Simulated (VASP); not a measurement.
# BaZrO3 (P1) in VASP: single point with LDA

Aim: the single point of BaZrO3 with LDA.

Program: VASP 6.6.1. These are calculated values, not measurements. Logs are shortened: lines on timing, memory, paths and dates and some standing lists are left out, and cuts for length are marked.

### Step 1. The cell of the first run

The typed cell holds 5 atoms: a = 4.191 Å, b = 4.191 Å, c = 4.191 Å, α = 90.00°, β = 90.00°, γ = 90.00°.

### Step 2. Single point, LDA

File INCAR:

```
SYSTEM = BaZrO3
ALGO = Normal ; EDIFF = 1E-6
ENCUT = 600 ; GGA_COMPAT = .False.
ISIF = 2 ; ISMEAR = -1
LASPH = .True. ; LCHARG = .True.
LELF = .True. ; LREAL = .False.
LVHAR = .True. ; LWAVE = .False.
NBANDS = 28 ; NELM = 120
PREC = Accurate ; SIGMA = 0.02
```

File KPOINTS:

```
k-points
0
Gamma
  4 4 4
  0 0 0
```

File POSCAR:

```
BaZrO3
1.0
    4.1913400000      0.0000000000      0.0000000000
    0.0000000000      4.1913400000      0.0000000000
    0.0000000000      0.0000000000      4.1913400000
Ba Zr O
1 1 3
Direct
    0.9934900000      0.9907900000      0.0068200000
    0.4851700000      0.4943300000      0.5042000000
    0.9964300000      0.4881700000      0.5061200000
    0.5216600000      0.9979200000      0.5151300000
    0.5237000000      0.5022400000      0.0247700000
```

Potentials or basis: VASP PAW LDA potentials, release 64 (Ba_sv, Zr_sv, O).

The run is started by

```bash
> cat potpaw_LDA.64/Ba_sv/POTCAR potpaw_LDA.64/Zr_sv/POTCAR potpaw_LDA.64/O/POTCAR > POTCAR
> mpirun -np 1 vasp_std > vasp.out
```

OUTCAR:

```text
SYSTEM = BaZrO3
   EDIFF = 1E-6
   ENCUT = 600
   ISIF = 2
   ISMEAR = -1
   LASPH = .True.
   LREAL = .False.
   NELM = 120
   PREC = Accurate

 ion  position               nearest neighbor table
   1  0.993  0.991  0.007-   5 2.84   4 2.86   4 2.91   5 2.91   3 2.95   3 2.96   3 2.97   3 2.97
                             5 3.02   4 3.02   4 3.07   5 3.09   2 3.59   2 3.61   2 3.61   2 3.62
   2  0.485  0.494  0.504-   5 2.02   3 2.05   4 2.09   4 2.12   3 2.14   5 2.19   1 3.59   1 3.61
                             1 3.61   1 3.62   1 3.64   1 3.65   1 3.65   1 3.66
   3  0.996  0.488  0.506-   2 2.05   2 2.14   1 2.95   1 2.96   1 2.97   1 2.97
   4  0.522  0.998  0.515-   2 2.09   2 2.12   1 2.86   1 2.91   1 3.02   1 3.07
   5  0.524  0.502  0.025-   2 2.02   2 2.19   1 2.84   1 2.91   1 3.02   1 3.09

  LATTYP: Found a simple cubic cell.
 ALAT       =     4.1913400000

  Lattice vectors:

 A1 = (   4.1913400000,   0.0000000000,   0.0000000000)
 A2 = (   0.0000000000,   4.1913400000,   0.0000000000)
 A3 = (   0.0000000000,   0.0000000000,   4.1913400000)

Analysis of symmetry for initial positions (statically):
=====================================================================
 Subroutine PRICEL returns:
 Original cell was already a primitive cell.

 Routine SETGRP: Setting up the symmetry group for a
 simple cubic supercell.

 Subroutine GETGRP returns: Found  1 space group operations
 (whereof  1 operations were pure point group operations)
 out of a pool of 48 trial point group operations.

The static configuration has the point symmetry C_1 .

Analysis of symmetry for dynamics (positions and initial velocities):
=====================================================================
 Subroutine PRICEL returns:
 Original cell was already a primitive cell.

 Routine SETGRP: Setting up the symmetry group for a
 simple cubic supercell.

 Subroutine GETGRP returns: Found  1 space group operations
 (whereof  1 operations were pure point group operations)
 out of a pool of 48 trial point group operations.

The dynamic configuration has the point symmetry C_1 .

 Subroutine INISYM returns: Found  1 space group operations
 (whereof  1 operations are pure point group operations),
 and found     1 'primitive' translations

----------------------------------------------------------------------------------------

                                     Primitive cell

  volume of cell :      73.6307

  direct lattice vectors                    reciprocal lattice vectors
     4.191340000  0.000000000  0.000000000     0.238587182  0.000000000  0.000000000
     0.000000000  4.191340000  0.000000000     0.000000000  0.238587182  0.000000000
     0.000000000  0.000000000  4.191340000     0.000000000  0.000000000  0.238587182

  length of vectors
     4.191340000  4.191340000  4.191340000     0.238587182  0.238587182  0.238587182

  position of ions in fractional coordinates (direct lattice)
     0.993490000  0.990790000  0.006820000
     0.485170000  0.494330000  0.504200000
     0.996430000  0.488170000  0.506120000
     0.521660000  0.997920000  0.515130000
     0.523700000  0.502240000  0.024770000

  ion indices of the primitive-cell ions
   primitive index   ion index
                 1           1
                 2           2
                 3           3
                 4           4
                 5           5

----------------------------------------------------------------------------------------

 KPOINTS: k-points

Automatic generation of k-mesh.
 Grid dimensions read from file:
 generate k-points for:    4    4    4

 Generating k-lattice:

  Cartesian coordinates                     Fractional coordinates (reciprocal lattice)
     0.059646796  0.000000000  0.000000000     0.250000000  0.000000000  0.000000000
     0.000000000  0.059646796  0.000000000     0.000000000  0.250000000  0.000000000
     0.000000000  0.000000000  0.059646796     0.000000000  0.000000000  0.250000000

  Length of vectors
     0.059646796  0.059646796  0.059646796

  Shift w.r.t. Gamma in fractional coordinates (k-lattice)
     0.000000000  0.000000000  0.000000000

 Subroutine IBZKPT returns following result:
 ===========================================

 Found     36 irreducible k-points:

 Following reciprocal coordinates:
            Coordinates               Weight
  0.000000  0.000000  0.000000      1.000000
  0.250000  0.000000  0.000000      2.000000
  0.000000  0.250000  0.000000      2.000000
  0.000000  0.000000  0.250000      2.000000
  0.500000  0.000000  0.000000      1.000000
  0.000000  0.500000  0.000000      1.000000
[... 16 lines left out ...]
  0.250000  0.250000  0.250000      2.000000
 -0.250000  0.250000  0.250000      2.000000
 [... further k-points ...]
   k-points           NKPTS =     36   k-points in BZ     NKDIM =     36   number of bands    NBANDS=     28
   number of dos      NEDOS =    301   number of ions     NIONS =      5
   total plane-waves  NPLWV =  46656
   dimension x,y,z NGX =    36 NGY =   36 NGZ =   36
   dimension x,y,z NGXF=    72 NGYF=   72 NGZF=   72
   ions per type =               1   1   3
   NGX,Y,Z   is equivalent  to a cutoff of  14.28, 14.28, 14.28 a.u.
   NGXF,Y,Z  is equivalent  to a cutoff of  28.56, 28.56, 28.56 a.u.
 SYSTEM =  BaZrO3
   PREC   = accura    normal or accurate (medium, high low for compatibility)
   ISTART =      0    job   : 0-new  1-cont  2-samecut
   ICHARG =      2    charge: 1-file 2-atom 10-const
   ISPIN  =      1    spin polarized calculation?
   LNONCOLLINEAR =      F non collinear calculations
   LSORBIT =      F    spin-orbit coupling
   LASPH  =      T    aspherical Exc in radial PAW
   ENCUT  =  600.0 eV  44.10 Ry    6.64 a.u.   8.37  8.37  8.37*2*pi/ulx,y,z
   NELM   =    120;   NELMIN=  2; NELMDL= -5     # of ELM steps
   EDIFF  = 0.1E-05   stopping-criterion for ELM
   LREAL  =      F    real-space projection
   EDIFFG = 0.1E-04   stopping-criterion for IOM
   NSW    =      0    number of steps for IOM
   IBRION =     -1    ionic relax: 0-MD 1-quasi-New 2-CG
   NFREE  =      0    steps in history (QN), initial steepest desc. (CG)
   ISIF   =      2    stress and relaxation
   ISYM   =      2    0-nonsym 1-usesym 2-fastsym
   POTIM  = 0.5000    time-step for ionic-motion
   TEBEG  =    0.0;   TEEND  =   0.0 temperature during run
   PSTRESS=    0.0 pullay stress
   NELECT =      40.0000    total number of electrons
   NUPDOWN=      -1.0000    fix difference up-down
   EMIN   =  10.00;   EMAX   =-10.00  energy-range for DOS
   EFERMI =   0.00;   METHOD = LEGACY
   ISMEAR =    -1;   SIGMA  =   0.02  broadening in eV -4-tet -1-fermi 0-gaus
   EFERMI_NEDOS =   21; number of points for ismear=-14 and -15
   IALGO  =     38    algorithm
   IMIX   =      4    mixing-type and parameters
     AMIX     =   0.40;   BMIX     =  1.00
     AMIX_MAG =   1.60;   BMIX_MAG =  1.00
  volume/ion in A,a.u.               =      14.73        99.38
  Fermi-wavevector in a.u.,A,eV,Ry     =   1.335802  2.524299 24.277770  1.784366
  Thomas-Fermi vector in A             =   2.464478
   LORBIT       =      0    0 simple, 1 ext, 2 COOP (PROOUT), +10 PAW based schemes
   GGA     = CA    functional components
   LHFCALC =     F    Hartree Fock is set to
   AEXX    =    0.0000 exact exchange contribution
   IVDW    =     0    specifies the selected vdW correction
   LEPSILON=     F    determine dielectric tensor
   LRPA    =     F    only Hartree local field effects (RPA)
 non-spin polarized calculation
  energy-cutoff  :      600.00
  volume of cell :       73.63
 maximum number of plane-waves:      2517
 NGX is ok and might be reduce to    36
   NGX = 17   NGY = 17   NGZ = 17

 number of electron      40.0000001 magnetization

 Free energy of the ion-electron system (eV)
  ---------------------------------------------------
  ext. energy  EPLUGINS =         0.00000000
  ---------------------------------------------------
  free energy    TOTEN  =       -45.63949165 eV

  energy without entropy =      -45.63949165  energy(sigma->0) =      -45.63949165

 E-fermi :   4.0119     XC(G=0): -11.2359

 val. band max:        3.4765935383   @ k =   0.5000   0.5000   0.5000
 cond. band min:       6.6076755445   @ k =   0.0000   0.0000   0.0000
 fundamental gap:      3.1310820062
 Fermi energy:         4.0119082816

 k-point     1 :       0.0000    0.0000    0.0000
  band No.  band energies     occupation
      1     -43.1791      2.00000
      2     -21.6554      2.00000
      3     -21.5542      2.00000
      4     -21.5200      2.00000
      5     -21.5116      2.00000
      6     -12.5889      2.00000
[... 20 lines left out ...]
     27      11.0246      0.00000
     28      11.0594      0.00000

 k-point     2 :       0.2500    0.0000    0.0000
  band No.  band energies     occupation
      1     -43.1773      2.00000
      2     -21.8087      2.00000
      3     -21.5496      2.00000
      4     -21.5082      2.00000
      5     -21.4598      2.00000
      6     -12.6376      2.00000
[... 20 lines left out ...]
     27      11.0201      0.00000
     28      11.3457      0.00000

 k-point     3 :       0.0000    0.2500    0.0000
  band No.  band energies     occupation
      1     -43.1773      2.00000
      2     -21.7996      2.00000
      3     -21.5525      2.00000
      4     -21.5183      2.00000
      5     -21.4533      2.00000
      6     -12.6525      2.00000
[... 20 lines left out ...]
     27      11.0478      0.00000
     28      11.3673      0.00000

 k-point     4 :       0.0000    0.0000    0.2500
  band No.  band energies     occupation
      1     -43.1773      2.00000
      2     -21.8219      2.00000
      3     -21.5220      2.00000
      4     -21.5083      2.00000
      5     -21.4702      2.00000
      6     -12.6471      2.00000
[... 578 lines left out ...]
     27      12.6681      0.00000
     28      12.6923      0.00000

 k-point    23 :       0.2500    0.2500    0.2500
  band No.  band energies     occupation
      1     -43.1740      2.00000
      2     -21.7609      2.00000
      3     -21.6662      2.00000
      4     -21.6341      2.00000
      5     -21.4529      2.00000
      6     -12.1577      2.00000
[... 20 lines left out ...]
     27      11.8169      0.00000
     28      11.8453      0.00000

 k-point    24 :      -0.2500    0.2500    0.2500
  band No.  band energies     occupation
      1     -43.1740      2.00000
      2     -21.7725      2.00000
      3     -21.6517      2.00000
      4     -21.6332      2.00000
      5     -21.4565      2.00000
      6     -12.1573      2.00000
[... 20 lines left out ...]
     27      11.8101      0.00000
     28      11.8260      0.00000

 [... further k-points ...]

------------------------ aborting loop because EDIFF is reached ----------------------------------------

  FORCE on cell =-STRESS in cart. coord.  units (eV):
  Direction    XX          YY          ZZ          XY          YZ          ZX
  --------------------------------------------------------------------------------------
  -------------------------------------------------------------------------------------
  Total       -1.5176407     -2.0379643     -1.5778375      0.0327618     -0.0187998      0.0429789
  in kB      -33.0233294    -44.3453908    -34.3331908      0.7128850     -0.4090775      0.9352053
  external PRESSURE =     -37.2339703 kB  Pullay stress =       0.0000000 kB

 VOLUME and BASIS-vectors are now :
 -----------------------------------------------------------------------------
  energy-cutoff  :      600.00
  volume of cell :       73.63
      direct lattice vectors                 reciprocal lattice vectors
     4.191340000  0.000000000  0.000000000     0.238587182  0.000000000  0.000000000
     0.000000000  4.191340000  0.000000000     0.000000000  0.238587182  0.000000000
     0.000000000  0.000000000  4.191340000     0.000000000  0.000000000  0.238587182

 POSITION                                       TOTAL-FORCE (eV/Angst)
 -----------------------------------------------------------------------------------
      4.16405      4.15274      0.02858        -0.243048      0.068817      0.033313
      2.03351      2.07191      2.11327         0.460063      0.010441      0.437902
      4.17638      2.04609      2.12132         0.488597      0.104158      0.229390
      2.18645      4.18262      2.15908        -0.350974     -0.169391      0.151977
      2.19500      2.10506      0.10382        -0.354637     -0.014025     -0.852582
 -----------------------------------------------------------------------------------
    total drift:                                0.000310     -0.000153      0.000141

  FREE ENERGIE OF THE ION-ELECTRON SYSTEM (eV)
  ---------------------------------------------------
  free  energy   TOTEN  =       -45.6394916534 eV

  energy  without entropy=      -45.6394916534  energy(sigma->0) =      -45.63949165
```

Run time: 80 s. Hardware: 1 thread of Intel Xeon 8481C, shared host; peak memory 0.24 GiB.

What came out:

```
Free energy            : -45.6395 eV
Pressure               : -3.7 GPa
Largest force          : 0.924 eV/Å
Band gap on the k mesh : 3.13 eV (least direct gap 3.38 eV)
```

Forces on the atoms (eV/Å):
```
Ba  -0.243  0.069  0.033
Zr   0.460  0.010  0.438
O    0.489  0.104  0.229
O   -0.351 -0.169  0.152
O   -0.355 -0.014 -0.853
```

Stress tensor (GPa, compression positive):
```
-3.30  0.07  0.09
 0.07 -4.43 -0.04
 0.09 -0.04 -3.43
```

Caveat: the cell stands under tension; spin-orbit coupling is left out, which moves the levels of the heavy elements. LDA gaps usually lie below the measured ones, often by a third to a half.
